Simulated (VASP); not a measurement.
Ir:

```
CELL_PARAMETERS angstrom
2.70524 0.00000 0.00000
-1.35262 2.34281 0.00000
0.00000 0.00000 4.38624
ATOMIC_POSITIONS crystal
Ir 0.66667 0.33333 0.75000
Ir 0.33333 0.66667 0.25000
```

This isn't the form of Ir at room conditions, which is fcc.

Program: VASP 6.6.1. Alike in all runs: task single point; level LDA; potentials or basis VASP PAW LDA potentials, release 64 (Ir_sv_GW); spin collinear; cell as given; k mesh 21 × 21 × 12; cutoff (eV) 560; smearing gaussian 0.15 eV.

Problem. Order these runs on this cell by their pressure, lowest first.
A. fixed moment (μB) 1.6
B. fixed moment (μB) 0.8
C. fixed moment (μB) 1.2

Solution. B (1.1 GPa), C (2.9 GPa), A (5.4 GPa).

Caveats: the total moment is fixed, so each spin has its own Fermi level and the state may be an excited one; the cell stands under pressure (at least some runs).

Time and hardware: 3 timed runs behind this (LDA single point; inputs of 2 atoms) took 4.2 to 9.2 min of wall time each, on one MPI rank of various AMD EPYC and Intel Xeon processors. The hosts were shared with other jobs, which can slow a run.
